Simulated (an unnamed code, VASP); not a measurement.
## TiB: VASP beside the unnamed code

POSCAR

```
TiB
1.0
    0.0000000000      2.1010000000      2.1010000000
    2.1010000000      0.0000000000      2.1010000000
    2.1010000000      2.1010000000      0.0000000000
Ti B
1 1
Direct
    0.7912196765      0.7362601078      0.7362601078
    0.0000000000      0.0000000000      0.0000000000
```

The input INCAR.step1:

```
ALGO = Normal
EDIFF = 1E-5
ENCUT = 550
GGA = PE
GGA_COMPAT = False
ISMEAR = 0
LASPH = True
LCHARG = False
LREAL = False
LWAVE = True
NBANDS = 14
NELM = 120
PREC = Accurate
SIGMA = 0.15
```

Contents of INCAR.step2:

```
ALGO = Normal
EDIFF = 1E-6
ENCUT = 550
GGA_COMPAT = False
ISIF = 2
ISMEAR = 0
ISTART = 1
LASPH = True
LCHARG = False
LMIXTAU = True
LREAL = False
LWAVE = False
METAGGA = R2SCAN
NBANDS = 14
NELM = 120
PREC = Accurate
SIGMA = 0.15
```

The input KPOINTS:

```
k-points
0
Gamma
  20 20 20
```

Input for the unnamed code:

```yaml
crystal:
  lattice:
    - [0.0, 2.101, 2.101]
    - [2.101, 0.0, 2.101]
    - [2.101, 2.101, 0.0]
  atoms:
    - { symbol: Ti, position: [0.7912196765, 0.7362601078, 0.7362601078] }
    - { symbol: B, position: [0.0, 0.0, 0.0] }
basis:
  ecutwfc: 500
kpoints:
  mp_grid: { grid: [20, 20, 20] }
hamiltonian:
  xc: r2scan
scf:
  occupations: { method: gaussian, width: 0.15 }
output:
  forces: true
  stress: true
  eigenvalues: true
```

Change from the starting cell: all Ti atoms moved -0.100 Å, as atom 1 towards its neighbour atom 2 (B) at 1.820 Å.

Alike in both runs: task single point; functional r2SCAN; k mesh 20 × 20 × 20; occupations gaussian, width 0.15 eV; no spin polarisation.

|  | VASP | unnamed code |
| --- | --- | --- |
| version | VASP 6.6.1 | unnamed code |
| potentials or method | VASP PAW PBE potentials, release 64 (Ti_sv, B) | scalar-relativistic, plane waves, PAW |
| plane-wave cutoff (eV) | 550 | 500 |
| valence electrons in the cell | 15 | 15 |

|  | VASP | unnamed code | unnamed code less VASP |
| --- | --- | --- | --- |
| gap on the k mesh at the Fermi level (eV) | none | none | - |
| rms of the force components (eV/Å) | 0.975 | 0.965 | -0.0104 |

VASP's potentials were made for PBE, not for r2SCAN. Atom by atom the forces differ by 0.010 eV/Å (rms over components). A gap of «none» marks a metal or a gap that the smearing closes.

Cost of the runs:

- unnamed code: 43 s of wall time on 1 thread of an Arm Neoverse V1, started by `dft run input.yaml --threads 1 --pin off --max-ram 2560MiB --backend cpu --events-out ev --progress --plain --runs-dir out`.

Each run was timed once on a shared host, so it is rough. A run may also have computed things that aren't shown. The unnamed code was a development build.
